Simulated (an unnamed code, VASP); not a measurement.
## Ge in VASP and in the unnamed code

```
Ge
1.0
     0.00000    2.80850    2.80850
     2.80850    0.00000    2.80850
     2.80850    2.80850    0.00000
Ge
2
Direct
  0.00000 0.00000 0.00000
  0.25000 0.25000 0.25000
```

Change from the starting cell: hydrostatic strain -1.0%.

Alike in both runs: task single point; functional HSE06; k mesh 6 × 6 × 6; no spin polarisation.

```csv
,VASP,unnamed code
version,VASP 6.6.1,unnamed code
potentials or method,"VASP PAW PBE potentials, release 64 (Ge_d)","plane waves, PAW"
plane-wave cutoff (eV),520,420
occupations,"gaussian, width 0.01 eV",fixed
valence electrons in the cell,28,28
```

|  | VASP | unnamed code | unnamed code less VASP |
| --- | --- | --- | --- |
| gap on the k mesh at the Fermi level (eV) | 0.90 | 0.89 | -0.008 |
| pressure (GPa) | 2.7 | 2.8 | +0.09 |

The unnamed code's warnings: stress exchange threshold loose, stress scf threshold loose.

Cost of the runs:

- unnamed code: 29 s of wall time on 1 NVIDIA H100 GPU, with 2 threads of an AMD EPYC 7R13 (Zen 3).

Each run was timed once on a host shared with other jobs, which can slow it. A run may also have computed things that aren't shown. The unnamed code was a development build.
